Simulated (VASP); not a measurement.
# CuSi16C16 (a cell with a defect) in VASP: notebook

CuSi16C16 (a cell with a defect) is run at these levels: PBE; tasks: single point.

All numbers are computed with VASP 6.6.1; they aren't measurements. Logs are shortened: lines on timing, memory, paths and dates and some standing lists are left out, and cuts for length are marked.

## (1) The cell of the first run

The cell holds a defect, 33 atoms: a = 6.188 Å, b = 6.188 Å, c = 10.129 Å, α = 90.00°, β = 90.00°, γ = 120.00°.

## (2) Single point, PBE, collinear spin

The input, INCAR:

```
PREC = Accurate
ENCUT = 520
EDIFF = 1E-6
ISMEAR = -1
SIGMA = 0.01
LREAL = Auto
LASPH = True
NELM = 200
ALGO = Normal
ISIF = 2
LWAVE = False
LCHARG = False
ISPIN = 2
MAGMOM = 0.01 0 0 0 0.01 0 0.01 0.01 0.01 0 0 0 0.01 0 0 0 0.02 0 0 0 0 0 0.03 0.06 0 0 0 0 0 0.01 0 0 0.01
LORBIT = 11
NUPDOWN = 1.0
LMAXMIX = 4
GGA = PE
NBANDS = 96
GGA_COMPAT = False
```

The input, KPOINTS:

```
Automatic mesh
0
Gamma
  1 1 1
```

The input, POSCAR:

```
CuSi16C16
1.0
    6.1882622200      0.0000000600      0.0000000000
   -3.0941311600      5.3591922600      0.0000000000
    0.0000000000      0.0000000000     10.1293014700
Si C Cu
16 16 1
Direct
    0.3343259494      0.1678222816      0.9485500210
    0.1666153210      0.3355265763      0.4371784532
    0.0206184762      0.0109480154      0.6812718554
    0.0045782677      0.0029427703      0.1908855802
    0.3298446803      0.6655764416      0.9469559748
    0.1666190958      0.8324032350      0.4371752574
    0.0009814524      0.5011467239      0.6879677123
    0.0009884800      0.5011488019      0.1947439276
    0.8365738347      0.1722961672      0.9469510719
    0.6697480775      0.3355360412      0.4371744973
    0.4911714412      0.0109551349      0.6812576092
    0.4992002354      0.0029516782      0.1908835929
    0.8365604641      0.6655762890      0.9469491640
    0.6676653380      0.8344918857      0.4389583169
    0.4911883954      0.4815398690      0.6812648378
    0.4991879185      0.4975674004      0.1908895937
    0.3343373636      0.1678273511      0.7532968851
    0.1672155809      0.3349124653      0.2513045353
    0.0027582373      0.0020326965      0.4981696249
    0.0033056752      0.0023075679      0.0036748533
    0.3188899638      0.6600855135      0.7482281571
    0.1672288856      0.8336107865      0.2513005880
    0.0009985808      0.5011583702      0.4999720760
    0.0009855622      0.5011501251      0.0084660148
    0.8420693422      0.1832266883      0.7482195037
    0.6685247069      0.3349325259      0.2513026414
    0.5001207352      0.0020388442      0.4981627108
    0.4998341574      0.0023152027      0.0036710155
    0.8420102506      0.6601121561      0.7482370405
    0.6676603825      0.8344908192      0.2506718497
    0.5001172732      0.4993988030      0.4981671815
    0.4998261500      0.4988356076      0.0036789943
   -0.3323757893     -0.1655040804      0.7940388462
```

Potentials or basis: VASP PAW PBE potentials, release 64 (Si, C, Cu).

Run with:

```
$ cat potpaw_PBE.64/Si/POTCAR potpaw_PBE.64/C/POTCAR potpaw_PBE.64/Cu/POTCAR > POTCAR
$ mpirun -np 1 vasp_gam > vasp.out
```

OUTCAR:

```text
PREC = Accurate
   ENCUT = 520
   EDIFF = 1E-6
   ISMEAR = -1
   LREAL = Auto
   LASPH = True
   NELM = 200
   ISIF = 2
   ISPIN = 2
   LORBIT = 11
   NUPDOWN = 1.0
   GGA = PE

 ion  position               nearest neighbor table
   1  0.334  0.168  0.949-  28 1.86  32 1.86  20 1.86  17 1.98  12 3.02   4 3.02  16 3.02   9 3.09
                            13 3.09   5 3.09   5 3.09  13 3.09   9 3.09
   2  0.167  0.336  0.437-  18 1.88  23 1.89  19 1.89  31 1.89  15 3.02   3 3.02   8 3.03  16 3.07
                             4 3.07  10 3.07   6 3.07  14 3.09  14 3.09   7 3.10   6 3.11  10 3.11
   3  0.021  0.011  0.681-  17 1.83  19 1.86  25 2.00  29 2.00  33 2.21  11 2.91  15 2.91   6 3.02
                             2 3.02   7 3.10   7 3.10  14 3.10
   4  0.005  0.003  0.191-  18 1.88  22 1.88  20 1.90  30 1.90   1 3.02  16 3.06  12 3.06   9 3.06
                            13 3.06   6 3.07   2 3.07  14 3.09   8 3.09   8 3.09  12 3.13  16 3.13
   5  0.330  0.666  0.947-  24 1.87  32 1.89  28 1.89  21 2.01  33 2.38   9 3.05  13 3.05  16 3.06
                            12 3.06   8 3.07   1 3.09   1 3.09  13 3.14   9 3.14
   6  0.167  0.832  0.437-  22 1.88  23 1.89  19 1.89  27 1.89  11 3.02   3 3.02   8 3.03   4 3.07
                            12 3.07  10 3.07   2 3.07  14 3.09  14 3.09   7 3.10   2 3.11  10 3.11
   7  0.001  0.501  0.688-  21 1.81  25 1.81  29 1.81  23 1.90   3 3.10  15 3.10  11 3.10  11 3.10
                            15 3.10   3 3.10  10 3.10   2 3.10   6 3.10
   8  0.001  0.501  0.195-  22 1.87  26 1.87  18 1.87  24 1.89  10 3.03   6 3.03   2 3.03   5 3.07
                             9 3.07  13 3.07  16 3.09  12 3.09   4 3.09   4 3.09  12 3.09  16 3.09
   9  0.837  0.172  0.947-  24 1.87  20 1.89  28 1.89  25 2.01  33 2.38   5 3.05  13 3.05   4 3.06
                            12 3.06   8 3.07   1 3.09   1 3.09  13 3.14   5 3.14
  10  0.670  0.336  0.437-  26 1.88  23 1.89  31 1.89  27 1.89  11 3.02  15 3.02   8 3.03  16 3.07
                            12 3.07   6 3.07   2 3.07  14 3.09  14 3.09   7 3.10   2 3.11   6 3.11
  11  0.491  0.011  0.681-  17 1.83  27 1.86  21 2.00  25 2.00  33 2.21   3 2.91  15 2.91   6 3.02
                            10 3.02   7 3.10   7 3.10  14 3.10
  12  0.499  0.003  0.191-  22 1.88  26 1.88  28 1.90  30 1.90   1 3.02   4 3.06  16 3.06   5 3.06
                             9 3.06   6 3.07  10 3.07  14 3.09   8 3.09   8 3.09  16 3.13   4 3.13
  13  0.837  0.666  0.947-  24 1.87  20 1.89  32 1.89  29 2.01  33 2.38   5 3.05   9 3.05   4 3.06
                            16 3.06   8 3.07   1 3.09   1 3.09   9 3.14   5 3.14
  14  0.668  0.834  0.439-  27 1.89  31 1.89  19 1.89  30 1.91   2 3.09  10 3.09   6 3.09   6 3.09
                            10 3.09   4 3.09  16 3.09   2 3.09  12 3.09  11 3.10  15 3.10   3 3.10
  15  0.491  0.482  0.681-  17 1.83  31 1.86  29 2.00  21 2.00  33 2.21  11 2.91   3 2.91   2 3.02
                            10 3.02   7 3.10   7 3.10  14 3.10
  16  0.499  0.498  0.191-  26 1.88  18 1.88  32 1.90  30 1.90   1 3.02   4 3.06  12 3.06   5 3.06
[... 5 lines left out ...]
  21  0.319  0.660  0.748-   7 1.81  33 1.93  15 2.00  11 2.00   5 2.01
  22  0.167  0.834  0.251-   8 1.87  12 1.88   4 1.88   6 1.88
  23  0.001  0.501  0.500-   6 1.89   2 1.89  10 1.89   7 1.90
  24  0.001  0.501  0.008-  13 1.87   9 1.87   5 1.87   8 1.89
  25  0.842  0.183  0.748-   7 1.81  33 1.93   3 2.00  11 2.00   9 2.01
  26  0.669  0.335  0.251-   8 1.87  16 1.88  12 1.88  10 1.88
  27  0.500  0.002  0.498-  11 1.86  10 1.89   6 1.89  14 1.89
  28  0.500  0.002  0.004-   1 1.86   5 1.89   9 1.89  12 1.90
  29  0.842  0.660  0.748-   7 1.81  33 1.93  15 2.00   3 2.00  13 2.01
  30  0.668  0.834  0.251-   4 1.90  16 1.90  12 1.90  14 1.91
[... 338 lines left out ...]
  band No.  band energies     occupation
      1      -7.0484      1.00000
      2      -5.8590      1.00000
      3      -5.7492      1.00000
      4      -3.6389      1.00000
      5      -3.6388      1.00000
      6      -3.5863      1.00000
[... 73 lines left out ...]
     80      13.0061      0.00000
     81      13.0062      0.00000
 [bands above 81 left out]

------------------------ aborting loop because EDIFF is reached ----------------------------------------

  FORCE on cell =-STRESS in cart. coord.  units (eV):
  Direction    XX          YY          ZZ          XY          YZ          ZX
  --------------------------------------------------------------------------------------
  -------------------------------------------------------------------------------------
  Total       31.9294687     31.9218871      1.4082268      0.0088502     -0.0081009      0.0006151
  in kB      152.2841592    152.2479996      6.7163859      0.0422101     -0.0386363      0.0029336
  external PRESSURE =     103.7495149 kB  Pullay stress =       0.0000000 kB

 VOLUME and BASIS-vectors are now :
 -----------------------------------------------------------------------------
  energy-cutoff  :      520.00
  volume of cell :      335.93
      direct lattice vectors                 reciprocal lattice vectors
     6.188262220  0.000000060  0.000000000     0.161596254  0.093297643  0.000000000
    -3.094131160  5.359192260  0.000000000    -0.000000002  0.186595283  0.000000000
     0.000000000  0.000000000 10.129301470     0.000000000  0.000000000  0.098723491

 POSITION                                       TOTAL-FORCE (eV/Angst)
 -----------------------------------------------------------------------------------
      1.54963      0.89939      9.60815         0.000110     -0.001706      0.003406
     -0.00710      1.79815      4.42831         0.003229      0.000271      0.002128
      0.09372      0.05867      6.90081         0.002158      0.004407      0.002268
      0.01923      0.01577      1.93354         0.003723      0.002940     -0.001185
     -0.01822      3.56695      9.59200         0.004316      0.004569     -0.002092
     -1.54448      4.46101      4.42828         0.000537      0.005259      0.001006
[... 25 lines left out ...]
      1.54959      2.67336      0.03727        -0.002737      0.012412     -0.019554
      1.54939      4.47222      8.04306         0.002673      0.000848      0.059983
 -----------------------------------------------------------------------------------
    total drift:                               -0.033246     -0.052989      0.004337

  FREE ENERGIE OF THE ION-ELECTRON SYSTEM (eV)
  ---------------------------------------------------
  free  energy   TOTEN  =      -219.2326868267 eV

  energy  without entropy=     -219.2326868267  energy(sigma->0) =     -219.23268683

 total charge

# of ion       s       p       d       tot
------------------------------------------
    1        0.665   0.980   0.000   1.646
    2        0.669   0.991   0.000   1.660
    3        0.671   0.995   0.000   1.666
    4        0.663   0.979   0.000   1.642
    5        0.660   0.976   0.000   1.635
    6        0.669   0.991   0.000   1.660
[... 25 lines left out ...]
   32        0.788   1.786   0.000   2.574
   33        0.529   0.846   9.281  10.656
--------------------------------------------------
tot         23.794  45.232   9.281  78.307

 magnetization (x)

# of ion       s       p       d       tot
------------------------------------------
    1        0.005   0.010   0.000   0.015
    2       -0.000   0.001   0.000   0.001
    3        0.001   0.001   0.000   0.002
    4        0.000   0.005   0.000   0.005
    5        0.001   0.008   0.000   0.008
    6       -0.000   0.001   0.000   0.001
[... 25 lines left out ...]
   32        0.005  -0.005   0.000  -0.000
   33        0.036   0.072  -0.015   0.093
--------------------------------------------------
tot          0.148   0.154  -0.015   0.287
```

It took 6.8 min on 1 thread of Intel Xeon 8481C, shared host; peak memory 0.55 GiB.

Results:

- Free energy: -219.2327 eV
- Pressure: 10.4 GPa
- Largest force: 0.060 eV/Å
- Net moment: 1.00 μB per cell
- Site moments: Si +0.01, +0.00 (each value once); C +0.01, -0.00, +0.00, +0.03, +0.05 (each value once); Cu +0.09 μB
- Valence electrons inside the program's atomic spheres: Si 1.65, 1.66, 1.67, 1.64 (each value once); C 2.62, 2.59, 2.58, 2.57, 2.54, 2.61, 2.56 (each value once); Cu 10.66

Forces on the atoms (eV/Å):
```
Si   0.000 -0.002  0.003
Si   0.003  0.000  0.002
Si   0.002  0.004  0.002
Si   0.004  0.003 -0.001
Si   0.004  0.005 -0.002
Si   0.001  0.005  0.001
Si   0.000 -0.001  0.011
Si   0.001  0.001  0.005
Si   0.001 -0.004 -0.002
Si  -0.001  0.000  0.003
Si  -0.001  0.004  0.003
Si  -0.001  0.003 -0.001
Si  -0.004  0.005 -0.001
Si   0.000 -0.001  0.006
Si   0.000 -0.005  0.004
Si   0.002  0.000 -0.001
C    0.001 -0.002 -0.001
C   -0.001 -0.008 -0.010
C   -0.004 -0.004  0.002
C   -0.005 -0.002 -0.019
C   -0.024 -0.011 -0.009
C   -0.005 -0.003 -0.010
C   -0.003 -0.006  0.004
C    0.001 -0.002  0.008
C   -0.001  0.035 -0.008
C   -0.005 -0.007 -0.009
C    0.004 -0.005  0.001
C    0.006 -0.004 -0.020
C    0.031 -0.014 -0.009
C   -0.001 -0.004 -0.002
C   -0.005  0.005  0.007
C   -0.003  0.012 -0.020
Cu   0.003  0.001  0.060
```

Caveat: the k points lie up to 1.17 Å⁻¹ apart, too coarse for converged energies, forces and pressures; the total moment is fixed, so each spin has its own Fermi level and the state may be an excited one.

## (3) Single point, PBE

The input, INCAR:

```
  ALGO = Normal
  EDIFF = 1E-6
  ENCUT = 520
  GGA = PE
  GGA_COMPAT = False
  ISIF = 2
  ISMEAR = -1
  LASPH = True
  LCHARG = False
  LREAL = Auto
  LWAVE = False
  NBANDS = 92
  NELECT = 138.0
  NELM = 120
  PREC = Accurate
  SIGMA = 0.01
```

The input, KPOINTS:

```
k-points
0
Gamma
  1 1 1
```

The input, POSCAR:

```
CuSi16C16
1.0
    6.1882622200      0.0000000600      0.0000000000
   -3.0941311600      5.3591922600      0.0000000000
    0.0000000000      0.0000000000     10.1293014700
Si C Cu
16 16 1
Direct
    0.3329196201      0.1669663891      0.9435032641
    0.1652363090      0.3344569299      0.4379073930
    0.0194987446      0.0102472530      0.6808157522
   -0.0002346674      0.0003903573      0.1925508887
    0.3254269953      0.6632264356      0.9480110774
    0.1652363843      0.8318358017      0.4379224977
   -0.0005278592      0.5002194118      0.6877236323
   -0.0005095711      0.5002608360      0.1945500394
    0.8366367879      0.1744143342      0.9479915302
    0.6678501829      0.3344580439      0.4378984092
    0.4895054865      0.0101880970      0.6808011412
    0.4993614714      0.0003925909      0.1925521721
    0.8366549593      0.6632353865      0.9480065361
    0.6661232158      0.8335981886      0.4393032445
    0.4894992112      0.4803055845      0.6807766577
    0.4993673140      0.5000214286      0.1925513823
    0.3329107037      0.1669563129      0.7524576125
    0.1660573687      0.3336715504      0.2507092920
    0.0009909058      0.0010348574      0.4981944722
    0.0008433820      0.0009204745      0.0035349920
    0.3191964654      0.6601020843      0.7480863337
    0.1660607554      0.8334157040      0.2507237056
   -0.0005982049      0.5002319137      0.5008181477
   -0.0004074181      0.5002925572      0.0077713157
    0.8397186415      0.1805508932      0.7481912768
    0.6662877862      0.3336763962      0.2507039609
    0.4986655370      0.0010436218      0.4981758135
    0.4989627488      0.0009066609      0.0035317342
    0.8397299434      0.6601278286      0.7481441857
    0.6661548056      0.8336090111      0.2512774457
    0.4986649632      0.4987010804      0.4981655463
    0.4989776237      0.4990781895      0.0035252184
   -0.3338364658     -0.1664747105      0.7954163497
```

Potentials or basis: VASP PAW PBE potentials, release 64 (Si, C, Cu).

Run with:

```
$ cat potpaw_PBE.64/Si/POTCAR potpaw_PBE.64/C/POTCAR potpaw_PBE.64/Cu/POTCAR > POTCAR
$ mpirun -np 1 vasp_gam > vasp.out
```

OUTCAR:

```text
EDIFF = 1E-6
   ENCUT = 520
   GGA = PE
   ISIF = 2
   ISMEAR = -1
   LASPH = True
   LREAL = Auto
   NELECT = 138.0
   NELM = 120
   PREC = Accurate

 ion  position               nearest neighbor table
   1  0.333  0.167  0.944-  20 1.88  28 1.88  32 1.88  17 1.94  12 3.09  16 3.09   4 3.09   9 3.09
                             5 3.09  13 3.09  13 3.09   9 3.09   5 3.09  11 3.15   3 3.15  15 3.15
   2  0.165  0.334  0.438-  23 1.89  31 1.89  19 1.89  18 1.90  15 3.01   3 3.01   8 3.04   4 3.06
                            16 3.06   6 3.08  10 3.08   7 3.09  14 3.09  14 3.09  10 3.11   6 3.11
   3  0.019  0.010  0.681-  17 1.83  19 1.85  25 2.00  29 2.00  33 2.22  15 2.91  11 2.91   6 3.01
                             2 3.01  14 3.09   7 3.10   7 3.10   1 3.15
[... 367 lines left out ...]
  external PRESSURE =      45.7103732 kB  Pullay stress =       0.0000000 kB

 VOLUME and BASIS-vectors are now :
 -----------------------------------------------------------------------------
  energy-cutoff  :      520.00
  volume of cell :      335.93
      direct lattice vectors                 reciprocal lattice vectors
     6.188262220  0.000000060  0.000000000     0.161596254  0.093297643  0.000000000
    -3.094131160  5.359192260  0.000000000    -0.000000002  0.186595283  0.000000000
     0.000000000  0.000000000 10.129301470     0.000000000  0.000000000  0.098723491

 POSITION                                       TOTAL-FORCE (eV/Angst)
 -----------------------------------------------------------------------------------
      1.54358      0.89481      9.55703        -0.002049      0.001402     -0.004621
     -0.01233      1.79242      4.43570         0.000361     -0.000877     -0.000442
      0.08896      0.05492      6.89619        -0.003543     -0.002119      0.010851
      6.18560      0.00209      1.95041        -0.004942     -0.001720     -0.001783
     -0.03828      3.55436      9.60269        -0.000146     -0.000470     -0.001925
     -1.55128      4.45797      4.43585        -0.000279      0.005336     -0.000637
[... 25 lines left out ...]
      1.54359      2.67466      0.03571        -0.000595      0.006409     -0.015951
      1.54336      4.46702      8.05701        -0.003413      0.001084      0.052064
 -----------------------------------------------------------------------------------
    total drift:                                0.025224     -0.012497      0.023745

  FREE ENERGIE OF THE ION-ELECTRON SYSTEM (eV)
  ---------------------------------------------------
  free  energy   TOTEN  =      -229.2004702538 eV

  energy  without entropy=     -229.2004702538  energy(sigma->0) =     -229.20047025
```

Wall time 2.1 min (1 thread of Intel Xeon (Emerald Rapids), shared host); peak memory 0.41 GiB.

Results:

- Free energy: -229.2005 eV
- Largest force: 0.052 eV/Å

Forces on the atoms (eV/Å):
```
Si  -0.002  0.001 -0.005
Si   0.000 -0.001  0.000
Si  -0.004 -0.002  0.011
Si  -0.005 -0.002 -0.002
Si   0.000  0.000 -0.002
Si   0.000  0.005 -0.001
Si   0.002  0.000  0.010
Si  -0.002  0.000 -0.004
Si   0.003  0.002  0.000
Si  -0.005 -0.003  0.001
Si   0.005  0.000  0.008
Si   0.004 -0.002 -0.001
Si   0.002  0.000 -0.001
Si  -0.001  0.000  0.001
Si   0.003  0.004  0.010
Si  -0.001  0.004 -0.002
C   -0.001 -0.003 -0.010
C    0.008  0.000  0.000
C   -0.001 -0.006  0.001
C   -0.008 -0.008 -0.015
C   -0.032 -0.016 -0.006
C    0.002  0.004  0.000
C    0.007  0.000  0.002
C   -0.006  0.000  0.011
C   -0.005  0.031 -0.010
C    0.001 -0.001  0.000
C    0.007 -0.005 -0.002
C    0.001 -0.001 -0.017
C    0.023 -0.016 -0.007
C    0.006 -0.001 -0.006
C    0.004  0.007  0.001
C   -0.001  0.006 -0.016
Cu  -0.003  0.001  0.052
```

Caveat: the k points lie up to 1.17 Å⁻¹ apart, too coarse for converged energies, forces and pressures; the cell carries a net charge on a neutralising background, which shifts energy and pressure; the cell is charged against a uniform background, so pressure and absolute levels hang on convention.

[end of part 1 of 2]
